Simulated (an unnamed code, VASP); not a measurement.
One calculation of C, two programs

```xyz
4
Lattice="2.4833 0.0000 0.0000 -1.2417 2.1506 0.0000 0.0000 0.0000 4.1363" Properties=species:S:1:pos:R:3 pbc="T T T"
C     0.0000    1.4337    0.2599
C     1.2417    0.7169    2.3280
C     0.0000    1.4337    1.8083
C     1.2417    0.7169    3.8764
```

Alike in both runs: functional LDA; k mesh 8 × 8 × 4; occupations fermi-dirac, width 0.05 eV; no spin polarisation.

The unnamed code relaxed the structure, and its values are those at the end. VASP's run is a single point on that final structure, the one shown.

|  | VASP | unnamed code |
| --- | --- | --- |
| version | VASP 6.6.1 | unnamed code |
| potentials or method | VASP PAW LDA potentials, release 64 (C), cutoff 520 eV | plane waves (420 eV) with PAW, scalar-relativistic |
| valence electrons in the cell | 16 | 16 |

|  | VASP | unnamed code | unnamed code less VASP |
| --- | --- | --- | --- |
| gap on the k mesh at the Fermi level (eV) | 3.39 | 3.41 | +0.015 |
| pressure (GPa) | 1.6 | 0.0 | -1.62 |

LDA's correlation is that of Perdew and Zunger in VASP and of Perdew and Wang (1992) in the unnamed code.
